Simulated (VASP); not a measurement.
# RbZr2Si3 (P-3m1) in VASP: single point with PBE

Aim: the single point of RbZr2Si3 with PBE.

Everything below comes from runs of VASP 6.6.1. Logs are shortened: lines on timing, memory, paths and dates and some standing lists are left out, and cuts for length are marked.

**1. The cell of the first run**

It takes space group P-3m1 (No. 164, trigonal). The conventional cell has a = 3.941 Å, b = 3.941 Å, c = 11.175 Å, α = 90.00°, β = 90.00°, γ = 120.00°. Rb (site symmetry -3m) has 6 Si at 3.51 Å and 6 Rb at 3.94 Å and 6 Zr at 4.68 Å within 4.7 Å. Zr (site symmetry 3m) has 6 Si at 2.68 to 2.72 Å within 3.5 Å. Within 4.0 Å of Si (site symmetry -3m) lie 6 Zr at 2.72 Å and 12 Si at 3.70 to 3.94 Å. Within 4.0 Å of Si (site symmetry 3m) lie 3 Zr at 2.68 Å and 3 Rb at 3.51 Å and 9 Si at 3.70 to 3.94 Å.

The cell was generated, and may not be a known phase.

**2. Single point, PBE**

Input file INCAR:

```
ALGO     = Normal         # electronic algorithm
EDIFF    = 1E-6           # SCF threshold, eV
ENCUT    = 500            # plane-wave cutoff, eV
GGA      = PE             # functional
GGA_COMPAT= False        
ISIF     = 2              # what is computed and relaxed
ISMEAR   = 0              # smearing method
LASPH    = True           # aspherical terms in the spheres
LCHARG   = False          # write CHGCAR
LREAL    = False          # projectors in reciprocal space
LWAVE    = False          # write WAVECAR
NBANDS   = 32             # bands
NELM     = 120            # most SCF steps
PREC     = Accurate       # precision mode
SIGMA    = 0.2            # smearing width, eV
```

Input file KPOINTS:

```
k-points
0
Gamma
  5 5 2
```

Input file POSCAR:

```
RbZr2Si3
1.0
    3.9414698995      0.0000000029      0.0000000000
   -1.9707349523      3.4134130597      0.0000000000
    0.0000000000      0.0000000000     11.1749058528
Rb Zr Si
1 2 3
Direct
    0.0000000000      0.0000000000      0.0000000000
    0.3333333333      0.6666666667      0.6341440216
    0.6666666667      0.3333333333      0.3658559784
    0.0000000000      0.0000000000      0.5000000000
    0.3333333333      0.6666666667      0.2388624008
    0.6666666667      0.3333333333      0.7611375992
```

Potentials or basis: VASP PAW PBE potentials, release 64 (Rb_sv, Zr_sv, Si).

The run is started by

```
> cat potpaw_PBE.64/Rb_sv/POTCAR potpaw_PBE.64/Zr_sv/POTCAR potpaw_PBE.64/Si/POTCAR > POTCAR
> mpirun -np 1 vasp_std > vasp.out
```

OUTCAR:

```text
EDIFF = 1E-6
   ENCUT = 500
   GGA = PE
   ISIF = 2
   ISMEAR = 0
   LASPH = True
   LREAL = False
   NELM = 120
   PREC = Accurate

 ion  position               nearest neighbor table
   1  0.000  0.000  0.000-   5 3.51   6 3.51   5 3.51   6 3.51   6 3.51   5 3.51   2 4.68   3 4.68
                             2 4.68   3 4.68   2 4.68   3 4.68
   2  0.333  0.667  0.634-   6 2.68   6 2.68   6 2.68   4 2.72   4 2.72   4 2.72   3 3.76   3 3.76
                             3 3.76   1 4.68   1 4.68   1 4.68
   3  0.667  0.333  0.366-   5 2.68   5 2.68   5 2.68   4 2.72   4 2.72   4 2.72   2 3.76   2 3.76
                             2 3.76   1 4.68   1 4.68   1 4.68
   4  0.000  0.000  0.500-   2 2.72   3 2.72   2 2.72   3 2.72   3 2.72   2 2.72
   5  0.333  0.667  0.239-   3 2.68   3 2.68   3 2.68   1 3.51   1 3.51   1 3.51
   6  0.667  0.333  0.761-   2 2.68   2 2.68   2 2.68   1 3.51   1 3.51   1 3.51

  LATTYP: Found a hexagonal cell.
 ALAT       =     3.9414698995
 C/A-ratio  =     2.8352127855

  Lattice vectors:

 A1 = (   3.9414698995,   0.0000000029,   0.0000000000)
 A2 = (  -1.9707349523,   3.4134130597,   0.0000000000)
 A3 = (   0.0000000000,   0.0000000000,  11.1749058528)

Analysis of symmetry for initial positions (statically):
=====================================================================
 Subroutine PRICEL returns:
 Original cell was already a primitive cell.

 Routine SETGRP: Setting up the symmetry group for a
 hexagonal supercell.

 Subroutine GETGRP returns: Found 12 space group operations
 (whereof 12 operations were pure point group operations)
 out of a pool of 24 trial point group operations.

The static configuration has the point symmetry D_3d.

Analysis of symmetry for dynamics (positions and initial velocities):
=====================================================================
 Subroutine PRICEL returns:
 Original cell was already a primitive cell.

 Routine SETGRP: Setting up the symmetry group for a
 hexagonal supercell.

 Subroutine GETGRP returns: Found 12 space group operations
 (whereof 12 operations were pure point group operations)
 out of a pool of 24 trial point group operations.

The dynamic configuration has the point symmetry D_3d.

 Subroutine INISYM returns: Found 12 space group operations
 (whereof 12 operations are pure point group operations),
 and found     1 'primitive' translations

----------------------------------------------------------------------------------------

                                     Primitive cell

  volume of cell :     150.3457

  direct lattice vectors                    reciprocal lattice vectors
     3.941469899  0.000000003  0.000000000     0.253712454  0.146480954  0.000000000
    -1.970734952  3.413413060  0.000000000    -0.000000000  0.292961907  0.000000000
     0.000000000  0.000000000 11.174905853     0.000000000  0.000000000  0.089486213

  length of vectors
     3.941469899  3.941469899 11.174905853     0.292961907  0.292961907  0.089486213

  position of ions in fractional coordinates (direct lattice)
     0.000000000  0.000000000  0.000000000
     0.333333333  0.666666667  0.634144022
     0.666666667  0.333333333  0.365855978
     0.000000000  0.000000000  0.500000000
     0.333333333  0.666666667  0.238862401
     0.666666667  0.333333333  0.761137599

  ion indices of the primitive-cell ions
   primitive index   ion index
                 1           1
                 2           2
                 3           3
                 4           4
                 5           5
                 6           6

----------------------------------------------------------------------------------------

 KPOINTS: k-points

Automatic generation of k-mesh.
 Grid dimensions read from file:
 generate k-points for:    5    5    2

 Generating k-lattice:

  Cartesian coordinates                     Fractional coordinates (reciprocal lattice)
     0.050742491  0.029296191  0.000000000     0.200000000  0.000000000  0.000000000
    -0.000000000  0.058592381  0.000000000     0.000000000  0.200000000  0.000000000
     0.000000000  0.000000000  0.044743106     0.000000000  0.000000000  0.500000000

  Length of vectors
     0.058592381  0.058592381  0.044743106

  Shift w.r.t. Gamma in fractional coordinates (k-lattice)
     0.000000000  0.000000000  0.000000000

 Subroutine IBZKPT returns following result:
 ===========================================

 Found     10 irreducible k-points:

 Following reciprocal coordinates:
            Coordinates               Weight
  0.000000  0.000000  0.000000      1.000000
  0.200000  0.000000  0.000000      6.000000
  0.400000  0.000000  0.000000      6.000000
  0.200000  0.200000  0.000000      6.000000
  0.400000  0.200000  0.000000      6.000000
  0.000000  0.000000  0.500000      1.000000
  0.200000  0.000000  0.500000      6.000000
  0.400000  0.000000  0.500000      6.000000
  0.200000  0.200000  0.500000      6.000000
  0.400000  0.200000  0.500000      6.000000
   k-points           NKPTS =     10   k-points in BZ     NKDIM =     10   number of bands    NBANDS=     32
   number of dos      NEDOS =    301   number of ions     NIONS =      6
   total plane-waves  NPLWV =  75600
   dimension x,y,z NGX =    30 NGY =   30 NGZ =   84
   dimension x,y,z NGXF=    60 NGYF=   60 NGZF=  168
   ions per type =               1   2   3
   NGX,Y,Z   is equivalent  to a cutoff of  12.65, 12.65, 12.50 a.u.
   NGXF,Y,Z  is equivalent  to a cutoff of  25.31, 25.31, 24.99 a.u.
 SYSTEM =  unknown system
   PREC   = accura    normal or accurate (medium, high low for compatibility)
   ISTART =      0    job   : 0-new  1-cont  2-samecut
   ICHARG =      2    charge: 1-file 2-atom 10-const
   ISPIN  =      1    spin polarized calculation?
   LNONCOLLINEAR =      F non collinear calculations
   LSORBIT =      F    spin-orbit coupling
   LASPH  =      T    aspherical Exc in radial PAW
   ENCUT  =  500.0 eV  36.75 Ry    6.06 a.u.   7.19  7.19 20.37*2*pi/ulx,y,z
   NELM   =    120;   NELMIN=  2; NELMDL= -5     # of ELM steps
   EDIFF  = 0.1E-05   stopping-criterion for ELM
   LREAL  =      F    real-space projection
   EDIFFG = 0.1E-04   stopping-criterion for IOM
   NSW    =      0    number of steps for IOM
   IBRION =     -1    ionic relax: 0-MD 1-quasi-New 2-CG
   NFREE  =      0    steps in history (QN), initial steepest desc. (CG)
   ISIF   =      2    stress and relaxation
   ISYM   =      2    0-nonsym 1-usesym 2-fastsym
   POTIM  = 0.5000    time-step for ionic-motion
   TEBEG  =    0.0;   TEEND  =   0.0 temperature during run
   PSTRESS=    0.0 pullay stress
   NELECT =      45.0000    total number of electrons
   NUPDOWN=      -1.0000    fix difference up-down
   EMIN   =  10.00;   EMAX   =-10.00  energy-range for DOS
   EFERMI =   0.00;   METHOD = LEGACY
   ISMEAR =     0;   SIGMA  =   0.20  broadening in eV -4-tet -1-fermi 0-gaus
   EFERMI_NEDOS =   21; number of points for ismear=-14 and -15
   IALGO  =     38    algorithm
   IMIX   =      4    mixing-type and parameters
     AMIX     =   0.40;   BMIX     =  1.00
     AMIX_MAG =   1.60;   BMIX_MAG =  1.00
  volume/ion in A,a.u.               =      25.06       169.10
  Fermi-wavevector in a.u.,A,eV,Ry     =   1.095087  2.069415 16.316323  1.199216
  Thomas-Fermi vector in A             =   2.231404
   LORBIT       =      0    0 simple, 1 ext, 2 COOP (PROOUT), +10 PAW based schemes
   GGA     = PE    functional components
   LHFCALC =     F    Hartree Fock is set to
   AEXX    =    0.0000 exact exchange contribution
   IVDW    =     0    specifies the selected vdW correction
   LEPSILON=     F    determine dielectric tensor
   LRPA    =     F    only Hartree local field effects (RPA)
 non-spin polarized calculation
 Gauss-broadening in eV      SIGMA  =   0.20
  energy-cutoff  :      500.00
  volume of cell :      150.35
 maximum number of plane-waves:      3838
 NGX is ok and might be reduce to    30

 number of electron      45.0000000 magnetization

 Free energy of the ion-electron system (eV)
  ---------------------------------------------------
  ext. energy  EPLUGINS =         0.00000000
  ---------------------------------------------------
  free energy    TOTEN  =       -34.60594817 eV

  energy without entropy =      -34.51131297  energy(sigma->0) =      -34.55863057

 E-fermi :   5.1184     XC(G=0):  -9.4583

 val. band max:        5.1178087131   @ k =   0.4000   0.2000   0.5000
 cond. band min:       5.1589614673   @ k =   0.2000   0.2000   0.5000
 fundamental gap:      0.0411527542
 Fermi energy:         5.1183981759

 k-point     1 :       0.0000    0.0000    0.0000
  band No.  band energies     occupation
      1     -43.3588      2.00000
      2     -43.3489      2.00000
      3     -22.4298      2.00000
      4     -21.4958      2.00000
      5     -21.3958      2.00000
      6     -21.3958      2.00000
[... 24 lines left out ...]
     31       8.1909      0.00000
     32       9.2734      0.00000

 k-point     2 :       0.2000    0.0000    0.0000
  band No.  band energies     occupation
      1     -43.3555      2.00000
      2     -43.3473      2.00000
      3     -22.4068      2.00000
      4     -21.4853      2.00000
      5     -21.4448      2.00000
      6     -21.4152      2.00000
[... 24 lines left out ...]
     31       9.0111      0.00000
     32       9.3352      0.00000
[... 243 lines left out ...]
     31       9.1361      0.00000
     32       9.1705      0.00000

 k-point    10 :       0.4000    0.2000    0.5000
  band No.  band energies     occupation
      1     -43.3471      2.00000
      2     -43.3451      2.00000
      3     -22.3576      2.00000
      4     -21.5165      2.00000
      5     -21.4975      2.00000
      6     -21.4617      2.00000
[... 24 lines left out ...]
     31       8.9101      0.00000
     32       9.2545      0.00000

------------------------ aborting loop because EDIFF is reached ----------------------------------------

  FORCE on cell =-STRESS in cart. coord.  units (eV):
  Direction    XX          YY          ZZ          XY          YZ          ZX
  --------------------------------------------------------------------------------------
  -------------------------------------------------------------------------------------
  Total       -0.1732263     -0.1732263      0.5200353      0.0000000     -0.0000000      0.0000000
  in kB       -1.8460078     -1.8460078      5.5418210      0.0000000     -0.0000000      0.0000000
  external PRESSURE =       0.6166018 kB  Pullay stress =       0.0000000 kB

 VOLUME and BASIS-vectors are now :
 -----------------------------------------------------------------------------
  energy-cutoff  :      500.00
  volume of cell :      150.35
      direct lattice vectors                 reciprocal lattice vectors
     3.941469899  0.000000003  0.000000000     0.253712454  0.146480954  0.000000000
    -1.970734952  3.413413060  0.000000000    -0.000000000  0.292961907  0.000000000
     0.000000000  0.000000000 11.174905853     0.000000000  0.000000000  0.089486213

 POSITION                                       TOTAL-FORCE (eV/Angst)
 -----------------------------------------------------------------------------------
      0.00000      0.00000      0.00000        -0.000000     -0.000000     -0.000000
     -0.00000      2.27561      7.08650        -0.000000      0.000000      0.044268
      1.97073      1.13780      4.08841         0.000000     -0.000000     -0.044268
      0.00000      0.00000      5.58745        -0.000000     -0.000000     -0.000000
     -0.00000      2.27561      2.66926        -0.000000      0.000000     -0.056287
      1.97073      1.13780      8.50564        -0.000000     -0.000000      0.056287
 -----------------------------------------------------------------------------------
    total drift:                                0.000000      0.000000      0.000000

  FREE ENERGIE OF THE ION-ELECTRON SYSTEM (eV)
  ---------------------------------------------------
  free  energy   TOTEN  =       -34.6059481722 eV

  energy  without entropy=      -34.5113129745  energy(sigma->0) =      -34.55863057
```

Run time: 66 s. Hardware: 1 thread of Intel Xeon 8481C, shared host; peak memory 0.27 GiB.

Results:

```
Free energy            : -34.6059 eV
Pressure               : 0.1 GPa
Largest force          : 0.056 eV/Å
Band gap on the k mesh : zero (an odd number of electrons rules out a gap without spin polarisation)
```

Forces on the atoms (eV/Å):
```
Rb   0.000  0.000  0.000
Zr   0.000  0.000  0.044
Zr   0.000  0.000 -0.044
Si   0.000  0.000  0.000
Si   0.000  0.000 -0.056
Si   0.000  0.000  0.056
```

Stress tensor (GPa, compression positive):
```
-0.18  0.00  0.00
 0.00 -0.18  0.00
 0.00  0.00  0.55
```

Caveat: the k points lie up to 0.37 Å⁻¹ apart, too coarse for converged energies and pressures of a metal; an odd number of electrons without spin polarisation forces a metal; a magnetic or distorted state may lie lower.

The gap in the log of VASP goes by the Fermi energy; the results here count the filled bands.